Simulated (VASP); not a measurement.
Crystal: CsSnI3.

```
Cs Sn I
1.0
     6.28317    0.00000    0.00000
     0.00000    6.28317    0.00000
     0.00000    0.00000    6.28317
Cs Sn I
1 1 3
Cartesian
  0.0000 0.0000 0.0000
  3.1416 3.1416 3.1416
  0.0000 3.1416 3.1416
  3.1416 0.0000 3.1416
  3.1416 3.1416 0.0000
```

| Item | Value |
| --- | --- |
| Program | VASP 6.6.1 |
| Task | relaxation of cell and atoms |
| Functional | PBE |
| Dispersion | D3(BJ) |
| Potentials or basis | VASP PAW PBE potentials, release 64 (Cs_sv, Sn_d, I) |
| Cutoff | 600 eV |
| k mesh | 6 × 6 × 6 |
| Occupations | gaussian, width 0.02 eV |
| Spin | no spin polarisation |

At the start: pressure -0.8 GPa; volume 49.61 Å³/atom.

How do energy, volume and symmetry change on relaxing?

Over 3 steps the energy falls by 5.9 meV/atom and the volume is 47.32 Å³/atom (-4.6 %); space group Pm-3m (No. 221, to 0.1 Å) before and after.

The path:
| step | energy change (eV) | largest force (eV/Å) | pressure (GPa) | volume (Å³) |
| --- | --- | --- | --- | --- |
| 1 | 0.0000 | 0.0000 | -0.77 | 248.05 |
| 2 | -0.0270 | 0.0000 | -0.23 | 239.59 |
| 3 | -0.0294 | 0.0000 | -0.01 | 236.58 |

Final structure:
```
Cs Sn I
1.0
     6.18477    0.00000    0.00000
     0.00000    6.18477    0.00000
     0.00000    0.00000    6.18477
Cs Sn I
1 1 3
Direct
  0.00000 0.00000 0.00000
  0.50000 0.50000 0.50000
  0.00000 0.50000 0.50000
  0.50000 0.00000 0.50000
  0.50000 0.50000 0.00000
```

Run time: the PBE+D3(BJ) cell relaxation behind this (5 atoms in its input) took 8.9 min of wall time on one MPI rank of Intel Xeon Platinum 8375C (Ice Lake). Launch command: `mpirun -np 1 vasp_std > vasp.out`. The host was shared with other jobs.
